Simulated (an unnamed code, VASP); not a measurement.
## W2Se in VASP and in the unnamed code

```
CELL_PARAMETERS angstrom
4.58503 0.00000 0.00000
-2.29251 3.97075 0.00000
0.00000 0.00000 2.88823
ATOMIC_POSITIONS crystal
W 0.33333 0.66667 0.50000
W 0.66667 0.33333 0.50000
Se 0.00000 0.00000 0.00000
```

Change from the starting cell: species swapped into the TiB2 type (P6/mmm, No. 191).

Alike in both runs: functional PBE; k mesh 6 × 6 × 5; occupations gaussian, width 0.2 eV; no spin polarisation.

The unnamed code relaxed the structure, and its values are those at the end. VASP's run is a single point on that final structure, the one shown.

|  | VASP | unnamed code |
| --- | --- | --- |
| version | VASP 6.6.1 | unnamed code |
| potentials or method | VASP PAW PBE potentials, release 64 (W_sv, Se) | scalar-relativistic, plane waves, PAW |
| plane-wave cutoff (eV) | 500 | 420 |
| valence electrons in the cell | 34 | 44 |

|  | VASP | unnamed code | unnamed code less VASP |
| --- | --- | --- | --- |
| gap on the k mesh at the Fermi level (eV) | none | none | - |
| pressure (GPa) | 0.4 | 0.0 | -0.31 |

A gap of «none» marks a metal or a gap that the smearing closes. VASP's potentials hold 34 valence electrons a cell and the unnamed code's 44, so a difference there can come from the potentials and not from the codes.

The k mesh is coarse, so the values compare programs but aren't converged. Neither program's run includes spin-orbit coupling.

Run times:

|  | VASP | unnamed code |
| --- | --- | --- |
| wall time | not given | 38 s |
| run on | 1 core | 1 thread |
| processor | Intel Xeon 8259CL | Intel Xeon at 2.7 GHz |
| launch command | `mpirun -np 1 vasp_std > vasp.out` | `dft run input.yaml --threads 1 --pin off --max-ram 2560MiB --backend cpu --events-out ev --progress --plain --runs-dir out` |

Each time is that of a single run on a host shared with other jobs, which can slow it. The unnamed code's time covers its whole relaxation, of 14 steps. The unnamed code was a development build.
